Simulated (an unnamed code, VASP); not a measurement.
**Two plane-wave programs on SnS2**

Contents of INCAR:

```
SYSTEM = SnS2
ALGO     = Normal         ! electronic algorithm
EDIFF    = 1E-6           ! SCF threshold, eV
ENCUT    = 500            ! plane-wave cutoff, eV
GGA      = PE             ! functional
GGA_COMPAT= .False.      
ISIF     = 2              ! what is computed and relaxed
ISMEAR   = 0              ! smearing method
LASPH    = .True.         ! aspherical terms in the spheres
LCHARG   = .False.        ! write CHGCAR
LNONCOLLINEAR= .True.         ! non-collinear magnetism
LORBIT   = 11             ! projections on sites
LORBMOM  = .True.       
LREAL    = .False.        ! projectors in reciprocal space
LSORBIT  = .True.         ! spin-orbit coupling
LWAVE    = .False.        ! write WAVECAR
MAGMOM   = 0 0 0 0 0 0 0 0 0 ! initial moments
NBANDS   = 39             ! bands
NELM     = 200            ! most SCF steps
PREC     = Accurate       ! precision mode
SIGMA    = 0.01           ! smearing width, eV
```

KPOINTS

```
k-points
0
Gamma
  12 12 4
  0 0 0
```

Contents of POSCAR:

```
SnS2
1.0
    3.6607565998      0.0000000000      0.0000000000
   -1.8303782999      3.1703082125      0.0000000000
    0.0000000000      0.0000000000      5.9617937781
Sn S
1 2
Direct
    0.0000000000      0.0000000000      0.0000000000
    0.3333333333      0.6666666667      0.2455909578
    0.6666666667      0.3333333333      0.7544090422
```

Input for the unnamed code:

```yaml
crystal:
  lattice:
    - [3.6607565998, 0.0, 0.0]
    - [-1.8303782999, 3.1703082125, 0.0]
    - [0.0, 0.0, 5.9617937781]
  atoms:
    - { symbol: Sn, position: [0.0, 0.0, 0.0] }
    - { symbol: S, position: [0.3333333333, 0.6666666667, 0.2455909578] }
    - { symbol: S, position: [0.6666666667, 0.3333333333, 0.7544090422] }
kpoints:
  mp_grid: { grid: [12, 12, 4] }
  band_path:
    path:
      - [0.0, 0.0, 0.0]
      - [0.5, 0.0, 0.0]
      - [0.3333333333, 0.3333333333, 0.0]
      - [0.0, 0.0, 0.5]
      - [0.5, 0.0, 0.5]
      - [0.3333333333, 0.3333333333, 0.5]
      - [-0.078125, 0.15625, 0.0]
      - [0.0, 0.463542, 0.322917]
      - [0.0, -0.5, 0.25]
    npoints: 1
hamiltonian:
  xc: pbe
scf:
  occupations: { method: fixed }
  n_extra_bands: 8
magnetization:
  noncollinear: true
  spin_orbit: true
output:
  forces: true
  stress: true
  eigenvalues: true
  write_density: true
  write_potential: true
  elf: true
  volumetric_format: npy
```

Alike in both runs: task single point; functional PBE; k mesh 12 × 12 × 4; non-collinear spin, spin-orbit coupling.

|  | VASP | unnamed code |
| --- | --- | --- |
| version | VASP 6.6.1 | unnamed code |
| potentials or method | VASP PAW PBE potentials, release 64 (Sn_d, S) | plane waves, PAW |
| plane-wave cutoff (eV) | 500 | 420 |
| occupations | gaussian, width 0.01 eV | fixed |
| valence electrons in the cell | 26 | 26 |

The unnamed code gave:

```
pressure (GPa)                                                : 3.1
traceless stress, the component that is largest in VASP (GPa) : 0.09
rms of the force components (eV/Å)                            : 0.103
```

Q: What did VASP give for the same quantities?

A: Pressure (GPa): 3.0; traceless stress, the component that is largest in VASP (GPa): 0.12; rms of the force components (eV/Å): 0.100.

Atom by atom the forces differ by 0.002 eV/Å (rms over components).

Time and hardware:

|  | unnamed code | VASP |
| --- | --- | --- |
| wall time | 43 s | not given |
| run on | 2 threads | 1 core |
| processor | Arm Neoverse N1 | AMD EPYC 9R45 (Zen 5) |
| launch command | `dft run input.yaml --threads 2 --pin off --max-ram 2211MiB --backend cpu --events-out ev --progress --plain --runs-dir out` | `mpirun -np 1 vasp_ncl > vasp.out` |

Each time is that of a single run on a shared host, so it is rough. A run may also have computed things that aren't shown. The unnamed code was a development build.
